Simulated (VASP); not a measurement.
# Te4W (Pm-3m) in VASP: relaxation of cell and atoms with PBE

Aim: the relaxation of cell and atoms of Te4W with PBE.

Program: VASP 6.6.1. These are calculated values, not measurements. Logs are shortened: lines on timing, memory, paths and dates and some standing lists are left out, and cuts for length are marked.

## 1. The cell of the first run

It takes space group Pm-3m (No. 221, cubic). Conventional cell: a = 5.575 Å, b = 5.575 Å, c = 5.575 Å, α = 90.00°, β = 90.00°, γ = 90.00°. Within 3.7 Å of Te (site symmetry 4/mmm) lie 2 W at 2.79 Å. Te (site symmetry m-3m) has 12 Te at 3.94 Å and 8 W at 4.83 Å within 5.2 Å. W (site symmetry m-3m) has 6 Te at 2.79 Å within 3.7 Å.

The cell was generated, and may not be a known phase.

## 2. Relaxation of cell and atoms, PBE

INCAR

```
PREC     = Accurate       # precision mode
ENCUT    = 500            # plane-wave cutoff, eV
EDIFF    = 1E-7           # SCF threshold, eV
ISMEAR   = 0              # smearing method
SIGMA    = 0.2            # smearing width, eV
LREAL    = F              # projectors in reciprocal space
LASPH    = T              # aspherical terms in the spheres
NELM     = 120            # most SCF steps
ALGO     = Normal         # electronic algorithm
ISIF     = 3              # what is computed and relaxed
LWAVE    = F              # write WAVECAR
LCHARG   = F              # write CHGCAR
GGA      = PE             # functional
IBRION   = 2              # ionic algorithm
NSW      = 36             # ionic steps
EDIFFG   = -0.08          # ionic threshold
GGA_COMPAT= F            
NELMIN   = 4
```

KPOINTS

```
regular mesh
0
Gamma
  3 3 3
```

POSCAR

```
Te4W
1.0
    5.5751564000      0.0000000000      0.0000000000
    0.0000000000      5.5751564000      0.0000000000
    0.0000000000      0.0000000000      5.5751564000
Te W
4 1
Direct
    0.0000000000      0.5000000000      0.5000000000
    0.5000000000      0.0000000000      0.5000000000
    0.5000000000      0.5000000000      0.0000000000
    0.0000000000      0.0000000000      0.0000000000
    0.5000000000      0.5000000000      0.5000000000
```

Potentials or basis: VASP PAW PBE potentials, release 64 (Te, W_sv).

Launch:

```bash
cat potpaw_PBE.64/Te/POTCAR potpaw_PBE.64/W_sv/POTCAR > POTCAR
mpirun -np 1 vasp_std > vasp.out
```

OUTCAR:

```text
PREC = Accurate
   ENCUT = 500
   EDIFF = 1E-7
   ISMEAR = 0
   LREAL = F
   LASPH = T
   NELM = 120
   ISIF = 3
   GGA = PE
   IBRION = 2
   NSW = 36
   EDIFFG = -0.08
   NELMIN = 4

 ion  position               nearest neighbor table
   1  0.000  0.500  0.500-   5 2.79   5 2.79
   2  0.500  0.000  0.500-   5 2.79   5 2.79
   3  0.500  0.500  0.000-   5 2.79   5 2.79
   4  0.000  0.000  0.000-
   5  0.500  0.500  0.500-   1 2.79   2 2.79   3 2.79   3 2.79   2 2.79   1 2.79

  LATTYP: Found a simple cubic cell.
 ALAT       =     5.5751564000

  Lattice vectors:

 A1 = (   5.5751564000,   0.0000000000,   0.0000000000)
 A2 = (   0.0000000000,   5.5751564000,   0.0000000000)
 A3 = (   0.0000000000,   0.0000000000,   5.5751564000)

Analysis of symmetry for initial positions (statically):
=====================================================================
 Subroutine PRICEL returns:
 Original cell was already a primitive cell.

 Routine SETGRP: Setting up the symmetry group for a
 simple cubic supercell.

 Subroutine GETGRP returns: Found 48 space group operations
 (whereof 48 operations were pure point group operations)
 out of a pool of 48 trial point group operations.

The static configuration has the point symmetry O_h .

Analysis of symmetry for dynamics (positions and initial velocities):
=====================================================================
 Subroutine PRICEL returns:
 Original cell was already a primitive cell.

 Routine SETGRP: Setting up the symmetry group for a
 simple cubic supercell.

 Subroutine GETGRP returns: Found 48 space group operations
 (whereof 48 operations were pure point group operations)
 out of a pool of 48 trial point group operations.

The dynamic configuration has the point symmetry O_h .

 Subroutine INISYM returns: Found 48 space group operations
 (whereof 48 operations are pure point group operations),
 and found     1 'primitive' translations

----------------------------------------------------------------------------------------

                                     Primitive cell

  volume of cell :     173.2891

  direct lattice vectors                    reciprocal lattice vectors
     5.575156400  0.000000000  0.000000000     0.179367165  0.000000000  0.000000000
     0.000000000  5.575156400  0.000000000     0.000000000  0.179367165  0.000000000
     0.000000000  0.000000000  5.575156400     0.000000000  0.000000000  0.179367165

  length of vectors
     5.575156400  5.575156400  5.575156400     0.179367165  0.179367165  0.179367165

  position of ions in fractional coordinates (direct lattice)
     0.000000000  0.500000000  0.500000000
     0.500000000  0.000000000  0.500000000
     0.500000000  0.500000000  0.000000000
     0.000000000  0.000000000  0.000000000
     0.500000000  0.500000000  0.500000000

  ion indices of the primitive-cell ions
   primitive index   ion index
                 1           1
                 2           2
                 3           3
                 4           4
                 5           5

----------------------------------------------------------------------------------------

 KPOINTS: regular mesh

Automatic generation of k-mesh.
 Grid dimensions read from file:
 generate k-points for:    3    3    3

 Generating k-lattice:

  Cartesian coordinates                     Fractional coordinates (reciprocal lattice)
     0.059789055  0.000000000  0.000000000     0.333333333  0.000000000  0.000000000
     0.000000000  0.059789055  0.000000000     0.000000000  0.333333333  0.000000000
     0.000000000  0.000000000  0.059789055     0.000000000  0.000000000  0.333333333

  Length of vectors
     0.059789055  0.059789055  0.059789055

  Shift w.r.t. Gamma in fractional coordinates (k-lattice)
     0.000000000  0.000000000  0.000000000

 Subroutine IBZKPT returns following result:
 ===========================================

 Found      4 irreducible k-points:

 Following reciprocal coordinates:
            Coordinates               Weight
  0.000000  0.000000  0.000000      1.000000
  0.333333  0.000000  0.000000      6.000000
  0.333333  0.333333  0.000000     12.000000
  0.333333  0.333333  0.333333      8.000000
   k-points           NKPTS =      4   k-points in BZ     NKDIM =      4   number of bands    NBANDS=     23
   number of dos      NEDOS =    301   number of ions     NIONS =      5
   total plane-waves  NPLWV =  74088
   dimension x,y,z NGX =    42 NGY =   42 NGZ =   42
   dimension x,y,z NGXF=    84 NGYF=   84 NGZF=   84
   ions per type =               4   1
   NGX,Y,Z   is equivalent  to a cutoff of  12.52, 12.52, 12.52 a.u.
   NGXF,Y,Z  is equivalent  to a cutoff of  25.05, 25.05, 25.05 a.u.
 SYSTEM =  unknown system
   PREC   = accura    normal or accurate (medium, high low for compatibility)
   ISTART =      0    job   : 0-new  1-cont  2-samecut
   ICHARG =      2    charge: 1-file 2-atom 10-const
   ISPIN  =      1    spin polarized calculation?
   LNONCOLLINEAR =      F non collinear calculations
   LSORBIT =      F    spin-orbit coupling
   LASPH  =      T    aspherical Exc in radial PAW
   ENCUT  =  500.0 eV  36.75 Ry    6.06 a.u.  10.16 10.16 10.16*2*pi/ulx,y,z
   NELM   =    120;   NELMIN=  4; NELMDL= -5     # of ELM steps
   EDIFF  = 0.1E-06   stopping-criterion for ELM
   LREAL  =      F    real-space projection
   EDIFFG = -.8E-01   stopping-criterion for IOM
   NSW    =     36    number of steps for IOM
   IBRION =      2    ionic relax: 0-MD 1-quasi-New 2-CG
   NFREE  =      1    steps in history (QN), initial steepest desc. (CG)
   ISIF   =      3    stress and relaxation
   ISYM   =      2    0-nonsym 1-usesym 2-fastsym
   POTIM  = 0.5000    time-step for ionic-motion
   TEBEG  =    0.0;   TEEND  =   0.0 temperature during run
   PSTRESS=    0.0 pullay stress
   NELECT =      38.0000    total number of electrons
   NUPDOWN=      -1.0000    fix difference up-down
   EMIN   =  10.00;   EMAX   =-10.00  energy-range for DOS
   EFERMI =   0.00;   METHOD = LEGACY
   ISMEAR =     0;   SIGMA  =   0.20  broadening in eV -4-tet -1-fermi 0-gaus
   EFERMI_NEDOS =   21; number of points for ismear=-14 and -15
   IALGO  =     38    algorithm
   IMIX   =      4    mixing-type and parameters
     AMIX     =   0.40;   BMIX     =  1.00
     AMIX_MAG =   1.60;   BMIX_MAG =  1.00
  volume/ion in A,a.u.               =      34.66       233.88
  Fermi-wavevector in a.u.,A,eV,Ry     =   0.987216  1.865568 13.260183  0.974596
  Thomas-Fermi vector in A             =   2.118654
   LORBIT       =      0    0 simple, 1 ext, 2 COOP (PROOUT), +10 PAW based schemes
   GGA     = PE    functional components
   LHFCALC =     F    Hartree Fock is set to
   AEXX    =    0.0000 exact exchange contribution
   IVDW    =     0    specifies the selected vdW correction
   LEPSILON=     F    determine dielectric tensor
   LRPA    =     F    only Hartree local field effects (RPA)
 conjugate gradient relaxation of ions
 non-spin polarized calculation
 Gauss-broadening in eV      SIGMA  =   0.20
  energy-cutoff  :      500.00
  volume of cell :      173.29
 maximum number of plane-waves:      4426
 NGX is ok and might be reduce to    42

--------------------------------------- Ionic step        1  -------------------------------------------

 number of electron      37.9999998 magnetization

 Free energy of the ion-electron system (eV)
  ---------------------------------------------------
  ext. energy  EPLUGINS =         0.00000000
  ---------------------------------------------------
  free energy    TOTEN  =       -21.91483339 eV

  energy without entropy =      -21.70851720  energy(sigma->0) =      -21.81167529

 E-fermi :   4.5723     XC(G=0):  -9.0696

 val. band max:        4.5619155914   @ k =   0.3333   0.3333   0.3333
 cond. band min:       4.6494296773   @ k =   0.3333   0.3333   0.3333
 fundamental gap:      0.0875140858
 Fermi energy:         4.5723080952

 k-point     1 :       0.0000    0.0000    0.0000
  band No.  band energies     occupation
      1     -70.1957      2.00000
      2     -34.3519      2.00000
      3     -34.3519      2.00000
      4     -34.3519      2.00000
      5      -7.4416      2.00000
      6      -5.9574      2.00000
[... 15 lines left out ...]
     22       4.9241      0.01287
     23       5.6976      0.00000
[... 248 lines left out ...]
 POSITION                                       TOTAL-FORCE (eV/Angst)
 -----------------------------------------------------------------------------------
      0.00000      2.58436      2.58436        -0.000000     -0.000000      0.000000
      2.58436      0.00000      2.58436        -0.000000     -0.000000      0.000000
      2.58436      2.58436     -0.00000         0.000000      0.000000      0.000000
      0.00000      0.00000      0.00000        -0.000000     -0.000000      0.000000
      2.58436      2.58436      2.58436         0.000000      0.000000      0.000000
 -----------------------------------------------------------------------------------
    total drift:                                0.000000     -0.000000     -0.000000

  FREE ENERGIE OF THE ION-ELECTRON SYSTEM (eV)
  ---------------------------------------------------
  free  energy   TOTEN  =       -22.3012973543 eV

  energy  without entropy=      -22.1280317624  energy(sigma->0) =      -22.21466456

--------------------------------------- Ionic step        3  -------------------------------------------

 number of electron      38.0000002 magnetization

 Free energy of the ion-electron system (eV)
  ---------------------------------------------------
  ext. energy  EPLUGINS =         0.00000000
  ---------------------------------------------------
  free energy    TOTEN  =       -22.51592023 eV

  energy without entropy =      -22.33022561  energy(sigma->0) =      -22.42307292

 E-fermi :   6.2148     XC(G=0):  -9.7208

 val. band max:        6.2120485323   @ k =   0.3333   0.3333   0.3333
 cond. band min:       6.3482849116   @ k =   0.3333   0.3333   0.3333
 fundamental gap:      0.1362363793
 Fermi energy:         6.2148402190

 k-point     1 :       0.0000    0.0000    0.0000
  band No.  band energies     occupation
      1     -68.2945      2.00000
      2     -32.5445      2.00000
      3     -32.5445      2.00000
      4     -32.5445      2.00000
      5      -6.6128      2.00000
      6      -4.6500      2.00000
[... 15 lines left out ...]
     22       6.8477      0.00001
     23       7.7092      0.00000
[... 89 lines left out ...]
 VOLUME and BASIS-vectors are now :
 -----------------------------------------------------------------------------
  energy-cutoff  :      500.00
  volume of cell :      149.61
      direct lattice vectors                 reciprocal lattice vectors
     5.308689218 -0.000000000 -0.000000000     0.188370417  0.000000000 -0.000000000
    -0.000000000  5.308689218 -0.000000000     0.000000000  0.188370417 -0.000000000
     0.000000000  0.000000000  5.308689218     0.000000000  0.000000000  0.188370417

 POSITION                                       TOTAL-FORCE (eV/Angst)
 -----------------------------------------------------------------------------------
      0.00000      2.65434      2.65434        -0.000000     -0.000000      0.000000
      2.65434      0.00000      2.65434         0.000000     -0.000000      0.000000
      2.65434      2.65434     -0.00000         0.000000      0.000000      0.000000
      0.00000      0.00000      0.00000        -0.000000     -0.000000      0.000000
      2.65434      2.65434      2.65434        -0.000000     -0.000000      0.000000
 -----------------------------------------------------------------------------------
    total drift:                                0.000000     -0.000000     -0.000000

  FREE ENERGIE OF THE ION-ELECTRON SYSTEM (eV)
  ---------------------------------------------------
  free  energy   TOTEN  =       -22.5159202322 eV

  energy  without entropy=      -22.3302256089  energy(sigma->0) =      -22.42307292

 reached required accuracy - stopping structural energy minimisation
```

It took 80 s on 1 thread of Intel Xeon (Emerald Rapids), shared host; peak memory 0.27 GiB.

Results:

| Item | Value |
| --- | --- |
| Free energy | -22.5159 eV |
| Relaxed volume | 29.92 Å³/atom |
| Relaxed cell | a = 5.309 Å, b = 5.309 Å, c = 5.309 Å, α = 90.00°, β = 90.00°, γ = 90.00° |
| Space group after relaxing (to 0.1 Å) | Pm-3m (No. 221) |
| Energy gained by relaxing | 120.2 meV/atom |
| Ionic steps | 3 |
| Pressure after relaxing | -0.1 GPa |
| Band gap on the k mesh | zero (bands 19 and 20 overlap by 1.03 eV) |

The path:
```tsv
step	energy change (eV)	largest force (eV/Å)	pressure (GPa)	volume (Å³)
1	0.0000	0.0000	-6.99	173.29
2	-0.3865	0.0000	6.52	138.09
3	-0.6011	0.0000	-0.06	149.61
```

Final structure:
```
Te W
1.0
     5.30869    0.00000    0.00000
     0.00000    5.30869    0.00000
     0.00000    0.00000    5.30869
Te W
4 1
Direct
  0.00000 0.50000 0.50000
  0.50000 0.00000 0.50000
  0.50000 0.50000 0.00000
  0.00000 0.00000 0.00000
  0.50000 0.50000 0.50000
```

Levels at points of the mesh, in eV from the Fermi level:
| k point | band 17 | band 18 | band 19 | band 20 | band 21 | band 22 |
| --- | --- | --- | --- | --- | --- | --- |
| (0.00, 0.00, 0.00) | -1.12 | -1.03 | -1.03 | -1.03 | 0.63 | 0.63 |

Caveat: the k points lie up to 0.39 Å⁻¹ apart in the final cell, too coarse for converged energies and pressures of a metal; spin-orbit coupling is left out, which moves the levels of the heavy elements.

The gap in the log of VASP goes by the Fermi energy; the results here count the filled bands.